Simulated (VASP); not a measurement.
Runs of VASP 6.6.1 on Pd. The structure is that of space group Fm-3m (No. 225), or close to it. The cells are those of the table. 

| task | cell | k mesh | gap on the mesh (eV) | pressure (GPa) |
| --- | --- | --- | --- | --- |
| single point | a = 2.431 Å, angles 60.0°, 1 atom | 19 × 19 × 19 | none | (a) |
| relaxation of cell and atoms | relaxed to 190 GPa from a = 2.434 Å, angles 60.0°, 1 atom | 19 × 19 × 19 | none | 189.9 |
| single point | a = 2.434 Å, angles 60.0°, 1 atom | 19 × 19 × 19 | none | 185.6 |
| relaxation of cell and atoms | relaxed to 190 GPa from a = 2.431 Å, angles 60.0°, 1 atom | 19 × 19 × 19 | none | 190.0 |
| single point | a = 2.740 Å, angles 60.0°, 1 atom | 18 × 18 × 18 | none | -0.3 |

Alike in all rows: level PBEsol; potentials or basis VASP PAW PBE potentials, release 64 (Pd); no spin polarisation; cutoff (eV) 500; smearing fermi-dirac 0.05 eV.

Estimate the missing entries.

(a) 189.8.

Caveats: the PAW data sets were made with another functional, which shifts forces and pressure a little; the cell stands under pressure (at least some runs); the cell is relaxed towards a set pressure, so the run minimises the enthalpy, not the energy (at least some runs).

A k mesh can miss the band edges, and the runs leave out spin-orbit coupling on Pd.

A gap of «none» marks levels without a gap at the run's occupations.

Wall-clock times: PBEsol single point (3 runs), 20 to 25 s each; PBEsol cell relaxation (2 runs), 32 to 40 s each. They ran on one MPI rank of Intel Xeon 8259CL. Launch command: `mpirun -np 1 vasp_std > vasp.out`. This isn't a like-for-like benchmark. The hosts were shared, so the times are rough.
